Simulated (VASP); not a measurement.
A run of VASP 6.6.1 is set up as follows.

INCAR

```
PREC = Accurate ; ENCUT = 500
EDIFF = 1E-6 ; ISMEAR = -1
SIGMA = 0.1 ; LREAL = False
LASPH = True ; NELM = 120
ALGO = Normal ; ISIF = 2
LWAVE = False ; LCHARG = False
GGA = CA ; NBANDS = 12
GGA_COMPAT = False
```

KPOINTS

```
regular mesh
0
Gamma
  7 7 7
```

Contents of POSCAR:

```
In
1.0
    0.0000000000      3.0800000000      3.0800000000
    3.0800000000      0.0000000000      3.0800000000
    3.0800000000      3.0800000000      0.0000000000
In
1
Direct
    0.0000000000      0.0000000000      0.0000000000
```

Potentials or basis: VASP PAW LDA potentials, release 64 (In_d).

The run is started by

```sh
$ cat potpaw_LDA.64/In_d/POTCAR > POTCAR
$ mpirun -np 1 vasp_std > vasp.out
```

Task: What does it give for the band gap on the k mesh?

Result: Zero (an odd number of electrons rules out a gap without spin polarisation).

Task: Estimate the pressure.

Result: -4.7 GPa.

Caveat: the cell stands under tension; spin-orbit coupling is left out, which moves the levels of the heavy elements.

Cost: the LDA single point behind this took 3.4 s of wall time on one MPI rank of Intel Xeon 6975P-C (Granite Rapids). The host was shared, so the time is rough.
